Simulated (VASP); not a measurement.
# GaSb (Immm) in VASP: notebook

The runs below take GaSb through single point, with HSE06, PBE-based screened hybrid with 25 % exact exchange.

Everything below comes from runs of VASP 6.6.1. Logs are shortened: lines on timing, memory, paths and dates and some standing lists are left out, and cuts for length are marked.

## 1. The cell of the first run

The structure is orthorhombic, space group Immm (No. 71). Conventional cell: a = 3.112 Å, b = 5.350 Å, c = 5.787 Å, α = 90.00°, β = 90.00°, γ = 90.00°. Within 3.8 Å of Sb (site symmetry mmm) lie 6 Ga at 2.89 to 3.09 Å and 2 Sb at 3.11 Å. Within 3.8 Å of Ga (site symmetry mmm) lie 6 Sb at 2.89 to 3.09 Å and 2 Ga at 3.11 Å.

## 2. Single point, HSE06, non-collinear spin, zero start, spin-orbit coupling

POSCAR

```
GaSb
1.0
   -1.5559010000      2.6750030000      2.8933130000
    1.5559010000     -2.6750030000      2.8933130000
    1.5559010000      2.6750030000     -2.8933130000
Sb Ga
1 1
Direct
    0.5000000000      0.5000000000      0.0000000000
    0.0000000000      0.0000000000      0.0000000000
```

INCAR.step1

```
SYSTEM = GaSb
PREC = Accurate
ENCUT = 520
EDIFF = 1E-5
ISMEAR = -1
SIGMA = 0.05
LREAL = .FALSE.
LASPH = .TRUE.
NELM = 150
ALGO = Normal
ISIF = 2
LWAVE = .TRUE.
MAGMOM = 0 0 0 0 0 0
LORBIT = 11
LSORBIT = .TRUE.
GGA_COMPAT = .FALSE.
LORBMOM = .TRUE.
GGA = PE
NBANDS = 30
KPAR = 2
```

INCAR.step2

```
SYSTEM = GaSb
PREC = Accurate
ENCUT = 520
EDIFF = 1E-6
ISMEAR = -1
SIGMA = 0.05
LREAL = .FALSE.
LASPH = .TRUE.
NELM = 150
ALGO = Normal
ISIF = 2
LWAVE = .FALSE.
LCHARG = .TRUE.
MAGMOM = 0 0 0 0 0 0
LORBIT = 11
LSORBIT = .TRUE.
GGA_COMPAT = .FALSE.
LORBMOM = .TRUE.
GGA = PE
LHFCALC = .TRUE.
HFSCREEN = 0.2079
PRECFOCK = Normal
LVHAR = .TRUE.
ISTART = 1
NBANDS = 30
KPAR = 2
```

KPOINTS

```
Automatic mesh
0
G
  4 4 4
  0 0 0
```

Potentials or basis: VASP PAW PBE potentials, release 64 (Sb, Ga_d).

Launch:

```bash
$ cat potpaw_PBE.64/Sb/POTCAR potpaw_PBE.64/Ga_d/POTCAR > POTCAR
$ cp INCAR.step1 INCAR
$ mpirun -np 2 vasp_ncl > vasp.out
$ cp INCAR.step2 INCAR
$ mpirun -np 2 vasp_ncl > vasp.out
```

OUTCAR:

```text
SYSTEM = GaSb
   PREC = Accurate
   ENCUT = 520
   EDIFF = 1E-6
   ISMEAR = -1
   LREAL = .FALSE.
   LASPH = .TRUE.
   NELM = 150
   ISIF = 2
   LORBIT = 11
   LSORBIT = .TRUE.
   GGA = PE
   LHFCALC = .TRUE.
   HFSCREEN = 0.2079
   PRECFOCK = Normal
   ISTART = 1

 ion  position               nearest neighbor table
   1  0.500  0.500  0.000-   2 2.89   2 2.89   2 3.09   2 3.09   2 3.09   2 3.09
   2  0.000  0.000  0.000-   1 2.89   1 2.89   1 3.09   1 3.09   1 3.09   1 3.09

  LATTYP: Found a body centered orthorhombic cell.
 ALAT       =     3.1118020000
 B/A-ratio  =     1.7192629865
 C/A-ratio  =     1.8595739703

  Lattice vectors:

 A1 = (  -1.5559010000,   2.6750030000,   2.8933130000)
 A2 = (   1.5559010000,  -2.6750030000,   2.8933130000)
 A3 = (   1.5559010000,   2.6750030000,  -2.8933130000)

Analysis of symmetry for initial positions (statically):
=====================================================================
 Subroutine PRICEL returns:
 Original cell was already a primitive cell.

 Routine SETGRP: Setting up the symmetry group for a
 body centered orthorhombic supercell.

 Subroutine GETGRP returns: Found  8 space group operations
 (whereof  8 operations were pure point group operations)
 out of a pool of  8 trial point group operations.

The static configuration has the point symmetry D_2h.

Analysis of symmetry for dynamics (positions and initial velocities):
=====================================================================
 Subroutine PRICEL returns:
 Original cell was already a primitive cell.

 Routine SETGRP: Setting up the symmetry group for a
 body centered orthorhombic supercell.

 Subroutine GETGRP returns: Found  8 space group operations
 (whereof  8 operations were pure point group operations)
 out of a pool of  8 trial point group operations.

The dynamic configuration has the point symmetry D_2h.

Analysis of structural, dynamic, and magnetic symmetry:
=====================================================================
 Subroutine PRICEL returns:
 Original cell was already a primitive cell.

 Routine SETGRP: Setting up the symmetry group for a
 body centered orthorhombic supercell.

 Subroutine GETGRP returns: Found  8 space group operations
 (whereof  8 operations were pure point group operations)
 out of a pool of  8 trial point group operations.

The overall configuration has the point symmetry D_2h.

 Subroutine INISYM returns: Found  8 space group operations
 (whereof  8 operations are pure point group operations),
 and found     1 'primitive' translations

----------------------------------------------------------------------------------------

                                     Primitive cell

  volume of cell :      48.1683

  direct lattice vectors                    reciprocal lattice vectors
    -1.555901000  2.675003000  2.893313000     0.000000000  0.186915678  0.172812274
     1.555901000 -2.675003000  2.893313000     0.321357207  0.000000000  0.172812274
     1.555901000  2.675003000 -2.893313000     0.321357207  0.186915678  0.000000000

  length of vectors
     4.236476022  4.236476022  4.236476022     0.254561491  0.364876057  0.371763265

  position of ions in fractional coordinates (direct lattice)
     0.500000000  0.500000000  0.000000000
     0.000000000  0.000000000  0.000000000

  ion indices of the primitive-cell ions
   primitive index   ion index
                 1           1
                 2           2

----------------------------------------------------------------------------------------

 KPOINTS: Automatic mesh

Automatic generation of k-mesh.
 Grid dimensions read from file:
 generate k-points for:    4    4    4

 Generating k-lattice:

  Cartesian coordinates                     Fractional coordinates (reciprocal lattice)
     0.000000000  0.046728920  0.043203069     0.250000000  0.000000000  0.000000000
     0.080339302  0.000000000  0.043203069     0.000000000  0.250000000  0.000000000
[... 99 lines left out ...]
 number of electron      17.9999989 magnetization       0.0000000      0.0000000      0.0000000

 Free energy of the ion-electron system (eV)
  ---------------------------------------------------
  ext. energy  EPLUGINS =         0.00000000
  ---------------------------------------------------
  free energy    TOTEN  =        -8.28586797 eV

  energy without entropy =       -8.27828067  energy(sigma->0) =       -8.28207432

 E-fermi :   6.3842     XC(G=0):  -8.5045

 val. band max:        6.1331239739   @ k =   0.2500   0.2500  -0.0000
 cond. band min:       6.4160074601   @ k =  -0.2500   0.2500   0.0000
 fundamental gap:      0.2828834862
 Fermi energy:         6.3841981452

 k-point     1 :       0.0000    0.0000    0.0000
  band No.  band energies     occupation
      1     -11.7701      1.00000
      2     -11.7701      1.00000
      3     -11.7428      1.00000
      4     -11.7428      1.00000
      5     -11.3193      1.00000
      6     -11.3193      1.00000
[... 583 lines left out ...]
     29      20.8105      0.00000
     30      20.8105      0.00000

------------------------ aborting loop because EDIFF is reached ----------------------------------------

  FORCE on cell =-STRESS in cart. coord.  units (eV):
  Direction    XX          YY          ZZ          XY          YZ          ZX
  --------------------------------------------------------------------------------------
  -------------------------------------------------------------------------------------
  Total        0.6959759     -1.6544814     -2.3345130      0.0000000      0.0000000      0.0000000
  in kB       23.1495827    -55.0314339    -77.6506747      0.0000000      0.0000000      0.0000000
  external PRESSURE =     -36.5108420 kB  Pullay stress =       0.0000000 kB

 VOLUME and BASIS-vectors are now :
 -----------------------------------------------------------------------------
  energy-cutoff  :      520.00
  volume of cell :       48.17
      direct lattice vectors                 reciprocal lattice vectors
    -1.555901000  2.675003000  2.893313000     0.000000000  0.186915678  0.172812274
     1.555901000 -2.675003000  2.893313000     0.321357207  0.000000000  0.172812274
     1.555901000  2.675003000 -2.893313000     0.321357207  0.186915678  0.000000000

 POSITION                                       TOTAL-FORCE (eV/Angst)
 -----------------------------------------------------------------------------------
      0.00000      0.00000      2.89331         0.000000     -0.000000     -0.000000
      0.00000      0.00000      0.00000        -0.000000      0.000000      0.000000
 -----------------------------------------------------------------------------------
    total drift:                               -0.000000     -0.000001     -0.000000

  FREE ENERGIE OF THE ION-ELECTRON SYSTEM (eV)
  ---------------------------------------------------
  free  energy   TOTEN  =        -8.2858679669 eV

  energy  without entropy=       -8.2782806708  energy(sigma->0) =       -8.28207432

 orbital moment (x)

 # of ion     p       d       tot
 ----------------------------------------
  1         0.000   0.000   0.000
  2         0.000   0.000   0.000
 ----------------------------------------
            0.000   0.000   0.000

 orbital moment (y)

 # of ion     p       d       tot
 ----------------------------------------
  1         0.000  -0.000   0.000
  2        -0.000  -0.000  -0.000
 ----------------------------------------
            0.000  -0.000   0.000

 orbital moment (z)

 # of ion     p       d       tot
 ----------------------------------------
  1        -0.000  -0.000  -0.000
  2         0.000   0.000   0.000
 ----------------------------------------
           -0.000   0.000  -0.000

 Spin-Orbit-Coupling matrix elements

 Ion:    1  E_soc:     -0.1338856
 l=   1
     0.0000000    -0.0230583    -0.0207543
    -0.0230583     0.0000000    -0.0226279
    -0.0207543    -0.0226279     0.0000000
 l=   2
     0.0000000    -0.0000137     0.0000000    -0.0000203    -0.0001925
    -0.0000137     0.0000000    -0.0000738    -0.0000100    -0.0000254
     0.0000000    -0.0000738     0.0000000    -0.0001264     0.0000000
    -0.0000203    -0.0000100    -0.0001264     0.0000000    -0.0000402
    -0.0001925    -0.0000254     0.0000000    -0.0000402     0.0000000
 l=   3
     0.0000000     0.0000000     0.0000000     0.0000000     0.0000000     0.0000000     0.0000000
     0.0000000     0.0000000     0.0000000     0.0000000     0.0000000     0.0000000     0.0000000
     0.0000000     0.0000000     0.0000000     0.0000000     0.0000000     0.0000000     0.0000000
     0.0000000     0.0000000     0.0000000     0.0000000     0.0000000     0.0000000     0.0000000
     0.0000000     0.0000000     0.0000000     0.0000000     0.0000000     0.0000000     0.0000000
     0.0000000     0.0000000     0.0000000     0.0000000     0.0000000     0.0000000     0.0000000
     0.0000000     0.0000000     0.0000000     0.0000000     0.0000000     0.0000000     0.0000000

 Ion:    2  E_soc:     -0.0099467
 l=   1
     0.0000000    -0.0010809    -0.0007566
    -0.0010809     0.0000000    -0.0010226
    -0.0007566    -0.0010226     0.0000000
 l=   2
     0.0000000    -0.0001407     0.0000000    -0.0001416    -0.0005844
    -0.0001407     0.0000000    -0.0003998    -0.0001516    -0.0001397
     0.0000000    -0.0003998     0.0000000    -0.0004075     0.0000000
    -0.0001416    -0.0001516    -0.0004075     0.0000000    -0.0001480
    -0.0005844    -0.0001397     0.0000000    -0.0001480     0.0000000
 l=   3
     0.0000000     0.0000000     0.0000000     0.0000000     0.0000000     0.0000000     0.0000000
     0.0000000     0.0000000     0.0000000     0.0000000     0.0000000     0.0000000     0.0000000
     0.0000000     0.0000000     0.0000000     0.0000000     0.0000000     0.0000000     0.0000000
     0.0000000     0.0000000     0.0000000     0.0000000     0.0000000     0.0000000     0.0000000
     0.0000000     0.0000000     0.0000000     0.0000000     0.0000000     0.0000000     0.0000000
     0.0000000     0.0000000     0.0000000     0.0000000     0.0000000     0.0000000     0.0000000
     0.0000000     0.0000000     0.0000000     0.0000000     0.0000000     0.0000000     0.0000000

 total charge

# of ion       s       p       d       tot
------------------------------------------
    1        1.211   1.322   0.040   2.573
    2        0.956   0.500   9.968  11.424
--------------------------------------------------
tot          2.167   1.822  10.008  13.996

 magnetization (x)

# of ion       s       p       d       tot
------------------------------------------
    1        0.000  -0.000   0.000  -0.000
    2        0.000   0.000   0.000   0.000
--------------------------------------------------
tot          0.000  -0.000   0.000  -0.000

 magnetization (y)

# of ion       s       p       d       tot
------------------------------------------
    1        0.000   0.000   0.000   0.000
    2       -0.000   0.000   0.000  -0.000
--------------------------------------------------
tot          0.000   0.000   0.000   0.000

 magnetization (z)

# of ion       s       p       d       tot
------------------------------------------
    1        0.000   0.000   0.000   0.000
    2       -0.000  -0.000  -0.000  -0.000
--------------------------------------------------
tot          0.000  -0.000  -0.000  -0.000
```

Wall time 54 min (2 MPI ranks of Intel Xeon Platinum 8259CL at 2.50GHz (Skylake/Cascade Lake), shared host); peak memory 0.44 GiB.

Results:

| Property | Result |
| --- | --- |
| Free energy | -8.2859 eV |
| Pressure | -3.7 GPa |
| Net moment | 0.00 μB per cell |
| Valence electrons inside the program's atomic spheres | Sb 2.57; Ga 11.42 |

Stress tensor (GPa, compression positive):
```
 2.31  0.00  0.00
 0.00 -5.50  0.00
 0.00  0.00 -7.77
```

Moments on the atoms (μB; x, y, z):
```
Sb  0.00 0.00 0.00
Ga  0.00 0.00 0.00
```

Caveat: the k points lie up to 0.57 Å⁻¹ apart; the PAW data sets were made with another functional, which shifts forces and pressure a little.

## 3. Single point, PBE-based screened hybrid with 25 % exact exchange

POSCAR is that of step 2.

INCAR.step1

```
SYSTEM = GaSb
ALGO     = Normal         ! electronic algorithm
EDIFF    = 1E-5           ! SCF threshold, eV
ENCUT    = 520            ! plane-wave cutoff, eV
GGA      = PE             ! functional
ISIF     = 2              ! what is computed and relaxed
ISMEAR   = -1             ! smearing method
LASPH    = .True.         ! aspherical terms in the spheres
LREAL    = .False.        ! projectors in reciprocal space
LWAVE    = .True.         ! write WAVECAR
NBANDS   = 16             ! bands
NELM     = 60             ! most SCF steps
PREC     = Accurate       ! precision mode
SIGMA    = 0.05           ! smearing width, eV
```

INCAR.step2

```
SYSTEM = GaSb
AEXX     = 0.25           ! exact-exchange fraction
ALGO     = Normal         ! electronic algorithm
EDIFF    = 1E-6           ! SCF threshold, eV
ENCUT    = 520            ! plane-wave cutoff, eV
GGA      = PE             ! functional
HFSCREEN = 0.4            ! screening, 1/A
ISIF     = 2              ! what is computed and relaxed
ISMEAR   = -1             ! smearing method
ISTART   = 1            
LASPH    = .True.         ! aspherical terms in the spheres
LCHARG   = .True.         ! write CHGCAR
LELF     = .True.         ! ELF
LHFCALC  = .True.         ! exact exchange
LREAL    = .False.        ! projectors in reciprocal space
LVHAR    = .True.       
LWAVE    = .False.        ! write WAVECAR
NBANDS   = 16             ! bands
NELM     = 60             ! most SCF steps
PREC     = Accurate       ! precision mode
PRECFOCK = Normal       
SIGMA    = 0.05           ! smearing width, eV
```

KPOINTS

```
k-points
0
Gamma
  5 5 5
  0 0 0
```

Potentials or basis: VASP PAW PBE potentials, release 64 (Sb, Ga_d).

Launch:

```bash
$ cat potpaw_PBE.64/Sb/POTCAR potpaw_PBE.64/Ga_d/POTCAR > POTCAR
$ cp INCAR.step1 INCAR
$ mpirun -np 1 vasp_std > vasp.out
$ cp INCAR.step2 INCAR
$ mpirun -np 1 vasp_std > vasp.out
```

OUTCAR:

```text
SYSTEM = GaSb
   AEXX = 0.25
   EDIFF = 1E-6
   ENCUT = 520
   GGA = PE
   HFSCREEN = 0.4
   ISIF = 2
   ISMEAR = -1
   ISTART = 1
   LASPH = .True.
   LHFCALC = .True.
   LREAL = .False.
   NELM = 60
   PREC = Accurate
   PRECFOCK = Normal

 ion  position               nearest neighbor table
   1  0.500  0.500  0.000-   2 2.89   2 2.89   2 3.09   2 3.09   2 3.09   2 3.09
   2  0.000  0.000  0.000-   1 2.89   1 2.89   1 3.09   1 3.09   1 3.09   1 3.09

  LATTYP: Found a body centered orthorhombic cell.
 ALAT       =     3.1118020000
[... 638 lines left out ...]
      3     -10.8147      2.00000
      4     -10.8128      2.00000
      5     -10.7785      2.00000
      6      -5.8221      2.00000
[... 8 lines left out ...]
     15      15.5200      0.00000
     16      19.2403      0.00000

 [... further k-points ...]
[... 5 lines left out ...]
  --------------------------------------------------------------------------------------
  -------------------------------------------------------------------------------------
  Total        0.3671254     -0.9461077     -0.8709672      0.0000000      0.0000000      0.0000000
  in kB       12.2113418    -31.4694779    -28.9701512      0.0000000      0.0000000      0.0000000
  external PRESSURE =     -16.0760958 kB  Pullay stress =       0.0000000 kB

 VOLUME and BASIS-vectors are now :
 -----------------------------------------------------------------------------
  energy-cutoff  :      520.00
  volume of cell :       48.17
      direct lattice vectors                 reciprocal lattice vectors
    -1.555901000  2.675003000  2.893313000     0.000000000  0.186915678  0.172812274
     1.555901000 -2.675003000  2.893313000     0.321357207  0.000000000  0.172812274
     1.555901000  2.675003000 -2.893313000     0.321357207  0.186915678  0.000000000

 POSITION                                       TOTAL-FORCE (eV/Angst)
 -----------------------------------------------------------------------------------
      0.00000      0.00000      2.89331        -0.000000      0.000000      0.000000
      0.00000      0.00000      0.00000         0.000000     -0.000000      0.000000
 -----------------------------------------------------------------------------------
    total drift:                               -0.000149     -0.000006     -0.000061

  FREE ENERGIE OF THE ION-ELECTRON SYSTEM (eV)
  ---------------------------------------------------
  free  energy   TOTEN  =        -7.7154311487 eV

  energy  without entropy=       -7.7072543787  energy(sigma->0) =       -7.71134276
```

OUTCAR.step1:

```text
SYSTEM = GaSb
   EDIFF = 1E-5
   ENCUT = 520
   GGA = PE
   ISIF = 2
   ISMEAR = -1
   LASPH = .True.
[... 678 lines left out ...]
      0.00000      0.00000      2.89331        -0.000000      0.000000     -0.000000
      0.00000      0.00000      0.00000         0.000000     -0.000000      0.000000
 -----------------------------------------------------------------------------------
    total drift:                               -0.000000     -0.000000      0.000000

  FREE ENERGIE OF THE ION-ELECTRON SYSTEM (eV)
  ---------------------------------------------------
  free  energy   TOTEN  =        -6.8794026737 eV

  energy  without entropy=       -6.8713449804  energy(sigma->0) =       -6.87537383
```

OSZICAR.step1:

```text
N       E                     dE             d eps       ncg     rms          rms(c)
DAV:   1     0.803674619350E+02    0.80367E+02   -0.85650E+03   896   0.144E+03
DAV:   2    -0.864756525851E+00   -0.81232E+02   -0.78406E+02   992   0.305E+02
DAV:   3    -0.679902982033E+01   -0.59343E+01   -0.59045E+01  1088   0.625E+01
DAV:   4    -0.689359147272E+01   -0.94562E-01   -0.94534E-01  1024   0.862E+00
DAV:   5    -0.689569145196E+01   -0.21000E-02   -0.20999E-02  1128   0.121E+00    0.229E+00
DAV:   6    -0.688221803888E+01    0.13473E-01   -0.27851E-02  1104   0.265E+00    0.129E+00
DAV:   7    -0.687941774283E+01    0.28003E-02   -0.11048E-02  1184   0.116E+00    0.167E-01
DAV:   8    -0.687938695450E+01    0.30788E-04   -0.12040E-03  1128   0.451E-01    0.507E-02
DAV:   9    -0.687939846711E+01   -0.11513E-04   -0.61839E-05   968   0.653E-02    0.151E-02
DAV:  10    -0.687940267375E+01   -0.42066E-05   -0.48569E-06   680   0.180E-02
   1 F= -.68794027E+01 E0= -.68753738E+01  d E =-.805769E-02
```

Wall time 1.7 h (1 thread of Intel Xeon 8259CL, shared host); peak memory 0.32 GiB.

What came out:

| Item | Value |
| --- | --- |
| Free energy | -7.7154 eV |
| Pressure | -1.6 GPa |
| Band gap on the k mesh | zero (bands 9 and 10 overlap by 3.72 eV) |

Stress tensor (GPa, compression positive):
```
 1.22  0.00  0.00
 0.00 -3.15  0.00
 0.00  0.00 -2.90
```

Caveat: the k points lie up to 0.46 Å⁻¹ apart, too coarse for converged energies and pressures of a metal; the PAW data sets were made with another functional, which shifts forces and pressure a little; spin-orbit coupling is left out, which moves the levels of the heavy elements.

[end of part 1 of 2]

The gap in the log of VASP goes by the Fermi energy; the results here count the filled bands.